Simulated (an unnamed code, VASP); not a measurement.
Li4Cl: VASP beside the unnamed code

Contents of INCAR:

```
SYSTEM = Li4Cl
PREC = Accurate ; ENCUT = 520
EDIFF = 1E-7 ; ISMEAR = 0
SIGMA = 0.1 ; LREAL = .False.
LASPH = .True. ; NELM = 60
ALGO = Normal ; ISIF = 2
LWAVE = .False. ; LCHARG = .False.
GGA = PE ; NBANDS = 18
```

File KPOINTS:

```
Automatic mesh
0
Gamma
  6 6 6
  0 0 0
```

POSCAR

```
Li4Cl
1.0
   -1.9658977200      1.9658977200      4.7679691800
    1.9658977200     -1.9658977200      4.7679691800
    1.9658977200      1.9658977200     -4.7679691800
Li Cl
4 1
Direct
    0.7500000000      0.2500000000      0.5000000000
    0.2500000000      0.7500000000      0.5000000000
    0.3800000000      0.3800000000      0.0000000000
    0.6200000000      0.6200000000      0.0000000000
    0.0000000000      0.0000000000      0.0000000000
```

Input for the unnamed code:

```yaml
crystal:
  lattice:
    - [-1.96589772, 1.96589772, 4.76796918]
    - [1.96589772, -1.96589772, 4.76796918]
    - [1.96589772, 1.96589772, -4.76796918]
  atoms:
    - { symbol: Li, position: [0.75, 0.25, 0.5] }
    - { symbol: Li, position: [0.25, 0.75, 0.5] }
    - { symbol: Li, position: [0.38, 0.38, 0.0] }
    - { symbol: Li, position: [0.62, 0.62, 0.0] }
    - { symbol: Cl, position: [0.0, 0.0, 0.0] }
basis:
  ecutwfc: 420
kpoints:
  mp_grid: { grid: [6, 6, 6] }
hamiltonian:
  xc: pbe
scf:
  occupations: { method: gaussian, width: 0.1 }
  lower_state_search: "off"
output:
  forces: true
  stress: true
  eigenvalues: true
```

Alike in both runs: task single point; functional PBE; k mesh 6 × 6 × 6; occupations gaussian, width 0.1 eV; no spin polarisation.

```csv
,VASP,unnamed code
version,VASP 6.6.1,unnamed code
potentials or method,"VASP PAW PBE potentials, release 64 (Li_sv, Cl)","scalar-relativistic, plane waves, PAW"
plane-wave cutoff (eV),520,420
valence electrons in the cell,19,19
```

The unnamed code gave:

- gap on the k mesh at the Fermi level (eV): none
- rms of the force components (eV/Å): 0.330

Question: Which values does VASP return?

Answer: gap on the k mesh at the Fermi level (eV): none; rms of the force components (eV/Å): 0.333.

Atom by atom the forces differ by 0.003 eV/Å (rms over components). A gap of «none» marks a metal or a gap that the smearing closes. The functional is the same, so the differences come from potentials, cutoffs and numerics.

Noted on VASP's run: the cutoff is under 1.25 times that of the potentials, so the pressure is a little rough.

Run times:

- unnamed code: 2.5 s of wall time on 1 thread of an Arm Neoverse V2, started by `dft run input.yaml --threads 1 --pin off --max-ram 2048MiB --backend cpu --events-out ev --progress --plain --runs-dir out`.

Each run was timed once on a host shared with other jobs, which can slow it. A run may also have computed things that aren't shown. The unnamed code was a development build.
